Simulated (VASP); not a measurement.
Wanted: the native input for a VASP 6.6.1 run.

* Task: single point
* Functional: LDA
* Potentials or basis: VASP PAW LDA potentials, release 64 (Al, Si, H)
* Cutoff: 400 eV
* k mesh: 3 × 3 × 1
* Occupations: fermi-dirac, width 0.1 eV
* Spin: no spin polarisation
* Dipole correction: no
* Further INCAR settings: ALGO = Normal; EDIFF = 1e-06; NBANDS = 44; NELMDL = -8

The structure of Al16SiH4 lies in POSCAR:

```
Al16SiH4
1.0
    5.7275650000      0.0000000000      0.0000000000
    2.8637820000      4.9602170000      0.0000000000
    0.0000000000      0.0000000000     19.0148060000
Al Si H
16 1 4
Direct
    0.0000000000      0.0000000000      0.0525905970
    0.4999999127      0.0000000000      0.0525905970
    0.0000000504      0.4999998992      0.0525905970
    0.5000001377      0.4999998992      0.0525905970
    0.1733384525      0.1619078359      0.1740787679
    0.6689877047      0.1683708596      0.1751938989
    0.1670720644      0.6646364463      0.1747643915
    0.6645000051      0.6709103654      0.1745264716
   -0.1613746822      0.3405147396      0.2987912156
    0.3425731113      0.3374398741      0.2985041236
   -0.1611471950      0.8433082666      0.2987658144
    0.3423820248      0.8508841448      0.2975186284
   -0.0116321374      0.0205964779      0.4209137869
    0.4799166570     -0.0018527415      0.4411905123
    0.0050049763      0.5131450902      0.4172150902
    0.4900545017      0.5214824271      0.4171921607
    0.5817356278      0.8917670336      0.5684103219
    0.7113086108      0.2710226186      0.4764368356
    0.4710460344      0.7171363672      0.5936706375
    0.8814768035      0.7290360482      0.5809318801
    0.4753787003      1.1292090648      0.6174077190
```

One way to write it, as run:

INCAR

```
PREC = Accurate
ENCUT = 400
EDIFF = 1E-6
ISMEAR = -1
SIGMA = 0.1
LREAL = False
LASPH = True
NELM = 120
ALGO = Normal
ISIF = 2
LWAVE = False
LCHARG = False
GGA = CA
NBANDS = 44
GGA_COMPAT = False
NELMDL = -8
```

KPOINTS

```
regular mesh
0
Gamma
  3 3 1
```

Potentials or basis: VASP PAW LDA potentials, release 64 (Al, Si, H).

Launch:

```console
$ cat potpaw_LDA.64/Al/POTCAR potpaw_LDA.64/Si/POTCAR potpaw_LDA.64/H/POTCAR > POTCAR
$ mpirun -np 1 vasp_std > vasp.out
```

Results of the run:

```
Largest force          : 0.205 eV/Å
Band gap on the k mesh : zero (bands 28 and 29 overlap by 0.54 eV)
```

Caveat: the k points lie up to 0.42 Å⁻¹ apart, too coarse for converged energies and pressures of a metal; there is no dipole correction, which matters where the two faces differ.

It took 4.1 min on 1 thread of Intel Xeon 8481C, on a shared host, peak memory 0.39 GiB.
